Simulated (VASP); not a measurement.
# BeCd3S2: relaxation of cell and atoms with PBE

BeCd3S2:

```
Be Cd S
1.0
     3.75261    0.00000    0.00000
     0.00000    3.75261    0.00000
     0.00000    0.00000    9.01597
Be Cd S
1 3 2
Direct
  0.50000 0.50000 0.00000
  0.50000 0.00000 0.36232
  0.00000 0.50000 0.63768
  0.00000 0.00000 0.00000
  0.50000 0.00000 0.66883
  0.00000 0.50000 0.33117
```

The cell was generated, and may not be a known phase.

```yaml
Program: VASP 6.6.1
Task: relaxation of cell and atoms
Functional: PBE
Potentials_or_basis: VASP PAW PBE potentials, release 64 (Be, Cd, S)
Cutoff: 600 eV
k_mesh: 10 × 10 × 4
Occupations: gaussian, width 0.1 eV
Spin: no spin polarisation
Dipole_correction: no
Further_INCAR_settings: ALGO = Normal; EDIFF = 1e-06; IBRION = 2; EDIFFG = -0.01; NSW = 100; ISIF = 3
```

| Item | Value |
| --- | --- |
| Relaxed volume | 21.24 Å³/atom |
| Relaxed cell | a = 3.751 Å, b = 3.751 Å, c = 9.057 Å, α = 90.00°, β = 90.00°, γ = 90.00° |
| Space group after relaxing (to 0.1 Å) | P-4m2 (No. 115) |
| Energy gained by relaxing | 0.2 meV/atom |
| Ionic steps | 6 |
| Pressure after relaxing | 0.0 GPa |
| Largest force after relaxing | 0.010 eV/Å |
| Band gap on the k mesh | zero (bands 25 and 26 overlap by 1.19 eV) |

Forces on the atoms (eV/Å):
```
Be   0.000  0.000  0.000
Cd   0.000  0.000 -0.010
Cd   0.000  0.000  0.010
Cd   0.000  0.000  0.000
S    0.000  0.000  0.006
S    0.000  0.000 -0.006
```

The path:
| step | energy change (eV) | largest force (eV/Å) | pressure (GPa) | volume (Å³) |
| --- | --- | --- | --- | --- |
| 1 | 0.0000 | 0.0561 | 0.18 | 126.96 |
| 2 | -0.0008 | 0.0351 | -0.03 | 127.41 |
| 3 | -0.0009 | 0.0277 | -0.10 | 127.58 |
| 4 | -0.0009 | 0.0251 | -0.13 | 127.64 |
| 5 | -0.0012 | 0.0146 | -0.04 | 127.50 |
| 6 | -0.0013 | 0.0097 | 0.00 | 127.42 |

Final structure:
```
Be Cd S
1.0
     3.75089    0.00000    0.00000
     0.00000    3.75089    0.00000
     0.00000    0.00000    9.05696
Be Cd S
1 3 2
Direct
  0.50000 0.50000 0.00000
  0.50000 0.00000 0.36145
  0.00000 0.50000 0.63855
  0.00000 0.00000 0.00000
  0.50000 0.00000 0.66951
  0.00000 0.50000 0.33049
```

Levels at points of the mesh, in eV from the Fermi level:
```tsv
k point	band 22	band 23	band 24	band 25	band 26	band 27	band 28	band 29
(0.00, 0.00, 0.00)	-3.04	-2.40	-2.40	-0.03	0.29	0.98	1.94	1.94
(0.50, 0.00, 0.00)	-1.81	-1.79	-1.15	-1.14	1.12	1.39	3.92	3.96
(0.50, 0.50, 0.00)	-3.30	-3.30	-2.04	-2.04	-0.74	-0.13	0.38	0.38
(0.00, 0.00, 0.50)	-2.43	-2.43	-1.91	-1.34	0.01	1.96	1.96	2.53
(0.50, 0.00, 0.50)	-2.75	-2.65	-1.15	-1.14	2.21	2.88	3.08	3.12
(0.50, 0.50, 0.50)	-3.45	-3.45	-1.34	-1.34	-0.62	-0.48	-0.48	-0.04
```

Run time: 14 min on 1 thread of Intel(R) Xeon(R) Platinum 8259CL CPU @ 2.50GHz (Skylake/Cascade Lake), with other jobs on the host, peak memory 0.42 GiB.
